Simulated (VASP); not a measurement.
# HfO2 (Fm-3m) in VASP: single point with r2SCAN+rVV10

Aim: the single point of HfO2 with r2SCAN+rVV10.

Program: VASP 6.6.1. These are calculated values, not measurements. Logs are shortened: lines on timing, memory, paths and dates and some standing lists are left out, and cuts for length are marked.

## 1. The cell of the first run

It takes space group Fm-3m (No. 225, cubic). The conventional cell has a = 5.047 Å, b = 5.047 Å, c = 5.047 Å, α = 90.00°, β = 90.00°, γ = 90.00°. Within 2.9 Å of Hf (site symmetry m-3m) lie 8 O at 2.19 Å. Within 2.9 Å of O (site symmetry -43m) lie 4 Hf at 2.19 Å and 6 O at 2.52 Å.

## 2. Single point, r2SCAN+rVV10

POSCAR reads:

```
HfO2
1.0
    0.0000000000      2.5237004768      2.5237004768
    2.5237004768      0.0000000000      2.5237004768
    2.5237004768      2.5237004768      0.0000000000
Hf O
1 2
Direct
    0.0000000000      0.0000000000      0.0000000000
    0.2500000000      0.2500000000      0.2500000000
    0.7500000000      0.7500000000      0.7500000000
```

INCAR.step1 reads:

```
PREC = Accurate ; ENCUT = 660
ISMEAR = 0 ; SIGMA = 0.02
LREAL = False ; LASPH = True
NELM = 120 ; NBANDS = 18
GGA = PE ; ALGO = Normal
EDIFF = 1E-5 ; LWAVE = True
LCHARG = False ; GGA_COMPAT = False
```

INCAR.step2 reads:

```
PREC = Accurate ; ENCUT = 660
EDIFF = 1E-6 ; ISMEAR = 0
SIGMA = 0.02 ; LREAL = False
LASPH = True ; NELM = 120
ALGO = Normal ; ISIF = 2
LWAVE = False ; LCHARG = False
METAGGA = R2SCAN ; LMIXTAU = True
LUSE_VDW = True ; IVDW_NL = 2
BPARAM = 11.95 ; CPARAM = 0.0093
NBANDS = 18 ; ISTART = 1
GGA_COMPAT = False
```

KPOINTS reads:

```
Automatic mesh
0
Gamma
  8 8 8
```

Potentials or basis: VASP PAW PBE potentials, release 64 (Hf_pv, O).

Run with:

```bash
cat potpaw_PBE.64/Hf_pv/POTCAR potpaw_PBE.64/O/POTCAR > POTCAR
cp INCAR.step1 INCAR
mpirun -np 1 vasp_std > vasp.out
cp INCAR.step2 INCAR
mpirun -np 1 vasp_std > vasp.out
```

OUTCAR:

```text
PREC = Accurate
   ENCUT = 660
   EDIFF = 1E-6
   ISMEAR = 0
   LREAL = False
   LASPH = True
   NELM = 120
   ISIF = 2
   METAGGA = R2SCAN
   IVDW_NL = 2
   BPARAM = 11.95
   ISTART = 1

 ion  position               nearest neighbor table
   1  0.000  0.000  0.000-   3 2.19   3 2.19   3 2.19   2 2.19   3 2.19   2 2.19   2 2.19   2 2.19

   2  0.250  0.250  0.250-   1 2.19   1 2.19   1 2.19   1 2.19
   3  0.750  0.750  0.750-   1 2.19   1 2.19   1 2.19   1 2.19

  LATTYP: Found a face centered cubic cell.
 ALAT       =     5.0474009536

  Lattice vectors:

 A1 = (   0.0000000000,   2.5237004768,   2.5237004768)
 A2 = (   2.5237004768,   0.0000000000,   2.5237004768)
 A3 = (   2.5237004768,   2.5237004768,   0.0000000000)

Analysis of symmetry for initial positions (statically):
=====================================================================
 Subroutine PRICEL returns:
 Original cell was already a primitive cell.

 Routine SETGRP: Setting up the symmetry group for a
 face centered cubic supercell.

 Subroutine GETGRP returns: Found 48 space group operations
 (whereof 48 operations were pure point group operations)
 out of a pool of 48 trial point group operations.

The static configuration has the point symmetry O_h .

Analysis of symmetry for dynamics (positions and initial velocities):
=====================================================================
 Subroutine PRICEL returns:
 Original cell was already a primitive cell.

 Routine SETGRP: Setting up the symmetry group for a
 face centered cubic supercell.

 Subroutine GETGRP returns: Found 48 space group operations
 (whereof 48 operations were pure point group operations)
 out of a pool of 48 trial point group operations.

The dynamic configuration has the point symmetry O_h .

 Subroutine INISYM returns: Found 48 space group operations
 (whereof 48 operations are pure point group operations),
 and found     1 'primitive' translations

----------------------------------------------------------------------------------------

                                     Primitive cell

  volume of cell :      32.1472

  direct lattice vectors                    reciprocal lattice vectors
     0.000000000  2.523700477  2.523700477    -0.198121768  0.198121768  0.198121768
     2.523700477  0.000000000  2.523700477     0.198121768 -0.198121768  0.198121768
     2.523700477  2.523700477  0.000000000     0.198121768  0.198121768 -0.198121768

  length of vectors
     3.569051442  3.569051442  3.569051442     0.343156968  0.343156968  0.343156968

  position of ions in fractional coordinates (direct lattice)
     0.000000000  0.000000000  0.000000000
     0.250000000  0.250000000  0.250000000
     0.750000000  0.750000000  0.750000000

  ion indices of the primitive-cell ions
   primitive index   ion index
                 1           1
                 2           2
                 3           3

----------------------------------------------------------------------------------------

 KPOINTS: Automatic mesh

Automatic generation of k-mesh.
 Grid dimensions read from file:
 generate k-points for:    8    8    8

 Generating k-lattice:

  Cartesian coordinates                     Fractional coordinates (reciprocal lattice)
    -0.024765221  0.024765221  0.024765221     0.125000000  0.000000000  0.000000000
     0.024765221 -0.024765221  0.024765221     0.000000000  0.125000000  0.000000000
     0.024765221  0.024765221 -0.024765221     0.000000000  0.000000000  0.125000000

  Length of vectors
     0.042894621  0.042894621  0.042894621

  Shift w.r.t. Gamma in fractional coordinates (k-lattice)
     0.000000000  0.000000000  0.000000000

 Subroutine IBZKPT returns following result:
 ===========================================

 Found     29 irreducible k-points:

 Following reciprocal coordinates:
            Coordinates               Weight
  0.000000  0.000000  0.000000      1.000000
  0.125000  0.000000  0.000000      8.000000
  0.250000  0.000000  0.000000      8.000000
  0.375000  0.000000  0.000000      8.000000
  0.500000  0.000000  0.000000      4.000000
  0.125000  0.125000  0.000000      6.000000
[... 16 lines left out ...]
  0.500000  0.250000  0.125000     48.000000
 -0.375000  0.250000  0.125000     24.000000
 [... further k-points ...]
   k-points           NKPTS =     29   k-points in BZ     NKDIM =     29   number of bands    NBANDS=     18
   number of dos      NEDOS =    301   number of ions     NIONS =      3
   total plane-waves  NPLWV =  27000
   dimension x,y,z NGX =    30 NGY =   30 NGZ =   30
   dimension x,y,z NGXF=    60 NGYF=   60 NGZF=   60
   ions per type =               1   2
   NGX,Y,Z   is equivalent  to a cutoff of  13.97, 13.97, 13.97 a.u.
   NGXF,Y,Z  is equivalent  to a cutoff of  27.95, 27.95, 27.95 a.u.
 SYSTEM =  unknown system
   PREC   = accura    normal or accurate (medium, high low for compatibility)
   ISTART =      1    job   : 0-new  1-cont  2-samecut
   ICHARG =      0    charge: 1-file 2-atom 10-const
   ISPIN  =      1    spin polarized calculation?
   LNONCOLLINEAR =      F non collinear calculations
   LSORBIT =      F    spin-orbit coupling
   LASPH  =      T    aspherical Exc in radial PAW
   ENCUT  =  660.0 eV  48.51 Ry    6.96 a.u.   7.48  7.48  7.48*2*pi/ulx,y,z
   NELM   =    120;   NELMIN=  2; NELMDL=  0     # of ELM steps
   EDIFF  = 0.1E-05   stopping-criterion for ELM
   LREAL  =      F    real-space projection
   EDIFFG = 0.1E-04   stopping-criterion for IOM
   NSW    =      0    number of steps for IOM
   IBRION =     -1    ionic relax: 0-MD 1-quasi-New 2-CG
   NFREE  =      0    steps in history (QN), initial steepest desc. (CG)
   ISIF   =      2    stress and relaxation
   ISYM   =      2    0-nonsym 1-usesym 2-fastsym
   POTIM  = 0.5000    time-step for ionic-motion
   TEBEG  =    0.0;   TEEND  =   0.0 temperature during run
   PSTRESS=    0.0 pullay stress
   NELECT =      22.0000    total number of electrons
   NUPDOWN=      -1.0000    fix difference up-down
   EMIN   =  10.00;   EMAX   =-10.00  energy-range for DOS
   EFERMI =   0.00;   METHOD = LEGACY
   ISMEAR =     0;   SIGMA  =   0.02  broadening in eV -4-tet -1-fermi 0-gaus
   EFERMI_NEDOS =   21; number of points for ismear=-14 and -15
   IALGO  =     38    algorithm
   IMIX   =      4    mixing-type and parameters
     AMIX     =   0.40;   BMIX     =  1.00
     AMIX_MAG =   1.60;   BMIX_MAG =  1.00
  volume/ion in A,a.u.               =      10.72        72.31
  Fermi-wavevector in a.u.,A,eV,Ry     =   1.442673  2.726257 28.317881  2.081306
  Thomas-Fermi vector in A             =   2.561167
   LORBIT       =      0    0 simple, 1 ext, 2 COOP (PROOUT), +10 PAW based schemes
   METAGGA = R2SCAN    functional components
   LHFCALC =     F    Hartree Fock is set to
   AEXX    =    0.0000 exact exchange contribution
   IVDW_NL    =     2    kernel type
   BPARAM     =11.9500
   IVDW    =     0    specifies the selected vdW correction
   LEPSILON=     F    determine dielectric tensor
   LRPA    =     F    only Hartree local field effects (RPA)
 non-spin polarized calculation
 Gauss-broadening in eV      SIGMA  =   0.02
  energy-cutoff  :      660.00
  volume of cell :       32.15
 maximum number of plane-waves:      1254
 NGX is ok and might be reduce to    30
   NGX = 15   NGY = 15   NGZ = 15

 number of electron      21.9999999 magnetization

 Free energy of the ion-electron system (eV)
  ---------------------------------------------------
  ext. energy  EPLUGINS =         0.00000000
  ---------------------------------------------------
  free energy    TOTEN  =       -68.08231137 eV

  energy without entropy =      -68.08231137  energy(sigma->0) =      -68.08231137

 E-fermi :   4.2158     XC(G=0): -12.7128

 val. band max:        4.0091369212   @ k =   0.5000   0.5000   0.0000
 cond. band min:       8.3102138747   @ k =   0.5000   0.5000   0.0000
 fundamental gap:      4.3010769535
 Fermi energy:         4.2157978547

 k-point     1 :       0.0000    0.0000    0.0000
  band No.  band energies     occupation
      1     -26.5540      2.00000
      2     -26.5540      2.00000
      3     -26.5540      2.00000
      4     -15.8080      2.00000
      5     -12.7321      2.00000
      6      -1.5221      2.00000
[... 10 lines left out ...]
     17      15.1955      0.00000
     18      16.7950      0.00000

 k-point     2 :       0.1250    0.0000    0.0000
  band No.  band energies     occupation
      1     -26.6285      2.00000
      2     -26.5617      2.00000
      3     -26.5617      2.00000
      4     -15.5920      2.00000
      5     -12.9044      2.00000
      6      -1.3665      2.00000
[... 10 lines left out ...]
     17      14.9096      0.00000
     18      16.7937      0.00000

 k-point     3 :       0.2500    0.0000    0.0000
  band No.  band energies     occupation
      1     -26.8005      2.00000
      2     -26.5804      2.00000
      3     -26.5804      2.00000
      4     -15.0856      2.00000
      5     -13.2507      2.00000
      6      -0.9799      2.00000
[... 10 lines left out ...]
     17      14.4092      0.00000
     18      16.7873      0.00000

 k-point     4 :       0.3750    0.0000    0.0000
  band No.  band energies     occupation
      1     -26.9628      2.00000
      2     -26.5989      2.00000
      3     -26.5989      2.00000
      4     -14.6665      2.00000
      5     -13.4372      2.00000
      6      -0.5898      2.00000
[... 375 lines left out ...]
      4     -14.6495      2.00000
      5     -13.5141      2.00000
      6      -0.9897      2.00000
[... 10 lines left out ...]
     17      14.6296      0.00000
     18      16.7895      0.00000

 k-point    23 :       0.5000    0.2500    0.1250
  band No.  band energies     occupation
      1     -26.9323      2.00000
      2     -26.7190      2.00000
      3     -26.6252      2.00000
      4     -14.2674      2.00000
      5     -13.6608      2.00000
      6      -0.9849      2.00000
[... 10 lines left out ...]
     17      15.4719      0.00000
     18      16.7867      0.00000

 k-point    24 :      -0.3750    0.2500    0.1250
  band No.  band energies     occupation
      1     -26.9625      2.00000
      2     -26.7441      2.00000
      3     -26.6355      2.00000
      4     -14.1938      2.00000
      5     -13.6208      2.00000
      6      -0.9875      2.00000
[... 10 lines left out ...]
     17      15.5814      0.00000
     18      16.7852      0.00000

 [... further k-points ...]

------------------------ aborting loop because EDIFF is reached ----------------------------------------

  FORCE on cell =-STRESS in cart. coord.  units (eV):
  Direction    XX          YY          ZZ          XY          YZ          ZX
  --------------------------------------------------------------------------------------
  -------------------------------------------------------------------------------------
  Total       -0.7995080     -0.7995080     -0.7995080     -0.0000000      0.0000000     -0.0000000
  in kB      -39.8464810    -39.8464810    -39.8464810     -0.0000000      0.0000000     -0.0000000
  external PRESSURE =     -39.8464810 kB  Pullay stress =       0.0000000 kB

 VOLUME and BASIS-vectors are now :
 -----------------------------------------------------------------------------
  energy-cutoff  :      660.00
  volume of cell :       32.15
      direct lattice vectors                 reciprocal lattice vectors
     0.000000000  2.523700477  2.523700477    -0.198121768  0.198121768  0.198121768
     2.523700477  0.000000000  2.523700477     0.198121768 -0.198121768  0.198121768
     2.523700477  2.523700477  0.000000000     0.198121768  0.198121768 -0.198121768

 POSITION                                       TOTAL-FORCE (eV/Angst)
 -----------------------------------------------------------------------------------
      0.00000      0.00000      0.00000        -0.000000      0.000000      0.000000
      1.26185      1.26185      1.26185         0.000000      0.000000      0.000000
      3.78555      3.78555      3.78555        -0.000000     -0.000000     -0.000000
 -----------------------------------------------------------------------------------
    total drift:                                0.000000     -0.000000      0.000000

  FREE ENERGIE OF THE ION-ELECTRON SYSTEM (eV)
  ---------------------------------------------------
  free  energy   TOTEN  =       -68.0823113657 eV

  energy  without entropy=      -68.0823113657  energy(sigma->0) =      -68.08231137
```

Run time: 3.3 min. Hardware: 1 thread of Intel Xeon 8481C, shared host; peak memory 0.29 GiB.

Results:

```
Free energy            : -68.0823 eV
Pressure               : -4.0 GPa
Band gap on the k mesh : 4.30 eV
```

Caveat: the cell stands under tension; the PAW data sets were made with another functional, which shifts forces and pressure a little; spin-orbit coupling is left out, which moves the levels of the heavy elements. A k mesh can miss the band edges.
